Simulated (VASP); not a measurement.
A run of VASP 6.6.1:

Contents of INCAR:

```
PREC     = Accurate       # precision mode
ENCUT    = 1000           # plane-wave cutoff, eV
EDIFF    = 1E-6           # SCF threshold, eV
ISMEAR   = -1             # smearing method
SIGMA    = 0.02           # smearing width, eV
LREAL    = Auto         
LASPH    = True           # aspherical terms in the spheres
NELM     = 120            # most SCF steps
ALGO     = Normal         # electronic algorithm
ISIF     = 2              # what is computed and relaxed
LWAVE    = False          # write WAVECAR
LCHARG   = False          # write CHGCAR
GGA      = PE             # functional
IVDW     = 12             # dispersion correction
NBANDS   = 86             # bands
GGA_COMPAT= False
```

The input KPOINTS:

```
Automatic mesh
0
Gamma
  1 1 1
```

File POSCAR:

```
H2CO
1.0
    8.5534570000     -0.0435050000      0.0499380000
   -0.0435050000      8.2802610000      0.3225680000
    0.0499380000      0.3225680000      8.4146890000
O C H
10 10 20
Direct
    0.5021162802      0.3895994973      0.4769817383
   -0.0393595030      0.7628278571      0.6797757681
    0.3367150959      0.6402231320      0.0996197989
    0.6558613115      0.8527314049      0.3267362269
    0.1051607991      0.1163966000      0.2758512717
    0.4892343090      0.4931919671      0.8132422566
    0.4664014500      0.1368607414      0.9673871427
    0.8542487025      0.4113241461      0.4708861517
    0.7741484270      0.4325756928     -0.0045271430
    0.5499686970      0.0362231138      0.5595395440
    0.5263978613      0.3900658310      0.3253703124
   -0.0471918789      0.8993878843      0.7145175439
    0.2996627186      0.7564360191      0.0091427490
    0.6778042088      0.8794836579      0.1820814208
    0.1844407823      0.1159060809      0.3912089684
    0.5345043310      0.5996527005      0.7194537018
    0.3548751014      0.1858724228      0.8806411920
    0.9946983058      0.4205598289      0.4623186446
    0.8456731621      0.3090826920      0.0043576878
    0.6072459976      0.0365121068      0.6875711880
    0.4912273108      0.2689648305      0.2665231767
    0.5743505910      0.4934732851      0.2740492714
   -0.0050943904      0.9420241568      0.8381875498
   -0.1046423386      0.9934499847      0.6442746077
    0.3879026354      0.8135952747     -0.0883705723
    0.1845477072      0.7959714216      0.0362020684
    0.5891406813      0.9451511743      0.1027137151
    0.7596755607      0.8105019062      0.1103096434
    0.1548749850      0.0096870066      0.4706818202
    0.2853292180      0.2028535936      0.4179972845
    0.5006200675      0.7221497529      0.7446214154
    0.6124425889      0.5766256045      0.6244692910
    0.3875289872      0.2282855809      0.7533148229
    0.2333765812      0.1453148907      0.9300607196
    1.0802926394      0.4103634604      0.3567668663
    1.0698322931      0.4734932560      0.5573873191
    0.9298732121      0.2954625357     -0.0956473576
    0.8392677915      0.2053960503      0.0920098713
    0.6081966306     -0.0770949238      0.7782101314
    0.6616220707      0.1589456428      0.7200728558
```

Potentials or basis: VASP PAW PBE potentials, release 64 (O_h, C_h, H_h).

The run is started by

```bash
$ cat potpaw_PBE.64/O_h/POTCAR potpaw_PBE.64/C_h/POTCAR potpaw_PBE.64/H_h/POTCAR > POTCAR
$ mpirun -np 1 vasp_gam > vasp.out
```

Hardware: 1 thread of AMD EPYC 9R45 96-Core Processor (Zen 5) (shared host).

Task: How long does it take, and how much memory?

Result: It took 2.6 min on 1 thread of AMD EPYC 9R45 96-Core Processor (Zen 5) (shared host), peak memory 1.2 GiB. Counts: scf iterations 18, k points 1.
